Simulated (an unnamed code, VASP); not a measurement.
## SrAu2C6N6 in VASP and in the unnamed code

```
Sr C Au N
1.0
     0.00000    5.09450    5.09450
     5.09450    0.00000    5.09450
     5.09450    5.09450    0.00000
Sr C Au N
1 6 2 6
Cartesian
  7.6418 7.6418 7.6418
  1.9170 5.0945 5.0945
  5.0945 5.0945 1.9170
  5.0945 8.2720 5.0945
  8.2720 5.0945 5.0945
  5.0945 5.0945 8.2720
  5.0945 1.9170 5.0945
  0.0000 0.0000 0.0000
  5.0945 5.0945 5.0945
  3.0870 5.0945 5.0945
  5.0945 5.0945 3.0870
  5.0945 7.1020 5.0945
  7.1020 5.0945 5.0945
  5.0945 5.0945 7.1020
  5.0945 3.0870 5.0945
```

Alike in both runs: task single point; functional PBE; k mesh 4 × 4 × 4; occupations gaussian, width 0.1 eV; no spin polarisation.

```csv
,VASP,unnamed code
version,VASP 6.6.1,unnamed code
potentials or method,"VASP PAW PBE potentials, release 64 (Sr_sv, C, Au, N)","scalar-relativistic, plane waves, PAW"
plane-wave cutoff (eV),520,420
valence electrons in the cell,86,102
```

|  | VASP | unnamed code | unnamed code less VASP |
| --- | --- | --- | --- |
| gap on the k mesh at the Fermi level (eV) | none | none | - |
| rms of the force components (eV/Å) | 1.935 | 2.130 | +0.1950 |

Atom by atom the forces differ by 0.197 eV/Å (rms over components). A gap of «none» marks a metal or a gap that the smearing closes. With one functional, cell and mesh, what is left measures potentials, basis and numerics. VASP's potentials hold 86 valence electrons a cell and the unnamed code's 102, so a difference there can come from the potentials and not from the codes.

Neither program's run includes spin-orbit coupling. Noted on VASP's run: the standard files for N, O and F lose accuracy on very short bonds.

How long it took:

|  | VASP | unnamed code |
| --- | --- | --- |
| wall time | not given | 8.1 s |
| run on | 1 core | 1 thread |
| processor | Intel Xeon Platinum 8375C (Ice Lake) | Intel Xeon Platinum 8488C (Sapphire Rapids) |
| launch command | `mpirun -np 1 vasp_std > vasp.out` | `dft run input.yaml --threads 1 --pin off --max-ram 2560MiB --backend cpu --events-out ev --progress --plain --runs-dir out` |

Each time is that of a single run on a host shared with other jobs, which can slow it. A run may also have computed things that aren't shown. The unnamed code was a development build. These times show the scale of the cost.
